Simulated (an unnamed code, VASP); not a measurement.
**Two plane-wave programs on Co**

```
CELL_PARAMETERS angstrom
2.43717 0.00000 0.00000
-1.21859 2.11065 0.00000
0.00000 0.00000 7.97892
ATOMIC_POSITIONS crystal
Co 0.66667 0.33333 0.75000
Co 0.00000 0.00000 0.50000
Co 0.33333 0.66667 0.25000
Co 0.00000 0.00000 0.00000
```

Alike in both runs: task single point; functional BLYP; k mesh 12 × 12 × 4; occupations fermi-dirac, width 0.05 eV; collinear spin.

|  | VASP | unnamed code |
| --- | --- | --- |
| version | VASP 6.6.1 | unnamed code |
| potentials or method | VASP PAW PBE potentials, release 64 (Co_sv) | unnamed-code PAW |
| plane-wave cutoff (eV) | 690 | 420 |
| valence electrons in the cell | 68 | 68 |

|  | VASP | unnamed code | unnamed code less VASP |
| --- | --- | --- | --- |
| gap on the k mesh at the Fermi level (eV) | none | none | - |
| pressure (GPa) | 23.4 | 24.5 | +1.08 |
| traceless stress, the component that is largest in VASP (GPa) | -2.29 | -2.32 | -0.028 |
| net moment per atom (μB) | 1.55 | 1.55 | +0.005 |
| size of the moment on the site where the two differ most (μB) | 1.58 | 1.60 | +0.013 |

VASP's potentials were made for PBE, not for BLYP. Site moments also hang on the region over which each program counts them. A gap of «none» marks a metal or a gap that the smearing closes.

How long it took:

- unnamed code: 41 s of wall time on 2 threads of an Intel Xeon at 2.5 GHz (Skylake/Cascade Lake), started by `dft run input.yaml --threads 2 --pin off --max-ram 5120MiB --backend cpu --events-out ev --progress --plain --runs-dir out`.

Each time is that of a single run on a host shared with other jobs, which can slow it. A run may also have computed things that aren't shown. The unnamed code was a development build. These times show the scale of the cost.
